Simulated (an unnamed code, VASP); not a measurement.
# One calculation of TiO2, two programs

```
Ti O
1.0
     5.63804    0.00000    0.00000
    -2.81902    4.88269    0.00000
     0.00000    0.00000    6.08247
Ti O
3 6
Direct
  0.46694 0.00000 0.33333
  0.00000 0.46694 0.66667
  0.53306 0.53306 0.00000
  0.58107 0.85143 0.12066
  0.72963 0.14857 0.54600
  0.27037 0.41893 0.78733
  0.85143 0.58107 0.87934
  0.14857 0.72963 0.45400
  0.41893 0.27037 0.21267
```

Alike in both runs: task relaxation of the atoms; functional PBE; k mesh 5 × 5 × 4; occupations fermi-dirac, width 0.05 eV; no spin polarisation.

```csv
,VASP,unnamed code
version,VASP 6.6.1,unnamed code
potentials or method,"VASP PAW PBE potentials, release 64 (Ti_sv, O)",unnamed-code PAW
plane-wave cutoff (eV),520,420
valence electrons in the cell,72,72
```

|  | VASP | unnamed code | unnamed code less VASP |
| --- | --- | --- | --- |
| gap on the k mesh at the Fermi level, each at its own relaxed structure (eV) | 3.49 | 3.54 | +0.044 |

Noted on the unnamed code's run: odd divisions of the mesh miss points on the zone boundary, where band edges often lie, so the gap on the mesh can be too wide.

Wall times: PBE relaxation in the unnamed code, 9.8 s on 4 threads of Arm Neoverse V2. Each time covers all that its run computed. The hosts were shared, and the unnamed code was a development build.
